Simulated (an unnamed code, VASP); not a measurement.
## Zn16S17: VASP beside the unnamed code

```
Zn S
1.0
     7.69231    0.00000    0.00000
    -3.84616   -6.66174    0.00000
     0.00000    0.00000  -12.58869
Zn S
16 17
Direct
  0.14501 0.34103 0.23697
  0.65969 0.29219 0.23956
  0.15473 0.83015 0.24926
  0.67742 0.85171 0.24280
  0.84161 0.17389 0.74886
  0.34584 0.17746 0.75082
  0.85460 0.68418 0.76031
  0.34119 0.67574 0.75315
  0.54071 0.54299 0.53259
  0.00881 0.50822 0.50014
  0.51065 0.01174 0.50049
  0.02597 0.02470 0.49788
  0.50099 0.99967 0.99766
  0.00348 0.00369 0.00042
  0.50276 0.49959 0.99981
  0.00399 0.50663 0.99703
  0.16754 0.33906 0.05520
  0.67186 0.33294 0.05736
  0.16910 0.83691 0.06208
  0.66837 0.83327 0.06058
  0.84465 0.17611 0.56182
  0.35844 0.19299 0.56559
  0.88192 0.70115 0.57779
  0.34102 0.68143 0.56793
  0.41020 0.34166 0.31351
  0.98858 0.49521 0.31125
  0.48672 0.97124 0.31423
  0.00457 0.01279 0.30932
  0.50959 0.00822 0.81288
  0.01406 0.01679 0.81589
  0.51407 0.51221 0.81367
  0.00947 0.50524 0.81372
  0.65028 0.61321 0.35781
```

Alike in both runs: functional PBE; k mesh 2 × 2 × 2; occupations gaussian, width 0.01 eV; no spin polarisation.

The unnamed code relaxed the structure, and its values are those at the end. VASP's run is a single point on that final structure, the one shown.

|  | VASP | unnamed code |
| --- | --- | --- |
| version | VASP 6.6.1 | unnamed code |
| potentials or method | VASP PAW PBE potentials, release 64 (Zn, S) | scalar-relativistic, plane waves, PAW |
| plane-wave cutoff (eV) | 520 | 420 |
| valence electrons in the cell | 294 | 294 |

|  | VASP | unnamed code | unnamed code less VASP |
| --- | --- | --- | --- |
| gap on the k mesh at the Fermi level (eV) | 1.15 | 1.15 | -0.001 |
| rms of the force components (eV/Å) | 0.019 | 0.005 | -0.0144 |

The k mesh is coarse, so the values compare programs but aren't converged.

Run times:

- unnamed code: 5.0 min of wall time on 4 threads of an Arm Neoverse V2, started by `dft run input.yaml --threads 4 --pin off --max-ram 10240MiB --backend cpu --events-out ev --progress --plain --runs-dir out`.

Each time is that of a single run on a host shared with other jobs, which can slow it. The unnamed code's time covers its whole relaxation, of 13 steps. The unnamed code was a development build. These times show the scale of the cost.
